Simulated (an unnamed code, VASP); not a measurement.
## BiBrO: VASP beside the unnamed code

```
Bi Br O
1.0
     4.01200    0.00000    0.00000
     0.00000    4.01200    0.00000
     0.00000    0.00000    8.01820
Bi Br O
2 2 2
Cartesian
  0.0000 2.0060 1.2633
  2.0060 0.0000 6.7549
  0.0000 2.0060 5.2256
  2.0060 0.0000 2.7926
  0.0000 0.0000 0.0000
  2.0060 2.0060 0.0000
```

Alike in both runs: task single point; functional LDA; k mesh 8 × 8 × 4; occupations gaussian, width 0.05 eV; no spin polarisation.

|  | VASP | unnamed code |
| --- | --- | --- |
| version | VASP 6.6.1 | unnamed code |
| potentials or method | VASP PAW LDA potentials, release 64 (Bi_d, Br, O) | scalar-relativistic, plane waves, PAW |
| plane-wave cutoff (eV) | 520 | 520 |
| valence electrons in the cell | 56 | 56 |

|  | VASP | unnamed code | unnamed code less VASP |
| --- | --- | --- | --- |
| gap on the k mesh at the Fermi level (eV) | 1.96 | 1.97 | +0.011 |
| least direct gap on the mesh (eV) | 2.07 | 2.07 | +0.004 |
| pressure (GPa) | -6.7 | -6.9 | -0.20 |
| traceless stress, the component that is largest in VASP (GPa) | 1.58 | 1.61 | +0.039 |
| rms of the force components (eV/Å) | 0.251 | 0.272 | +0.0212 |

LDA's correlation is that of Perdew and Zunger in VASP and of Perdew and Wang (1992) in the unnamed code. Atom by atom the forces differ by 0.022 eV/Å (rms over components).

Spin-orbit coupling is off throughout.

Run times:

- unnamed code: 16 s of wall time on 2 threads of an Arm Neoverse N1, started by `dft run input.yaml --threads 2 --pin off --max-ram 4096MiB --backend cpu --events-out ev --progress --plain --runs-dir out`.

Each run was timed once on a host shared with other jobs, which can slow it. A run may also have computed things that aren't shown. The unnamed code was a development build.
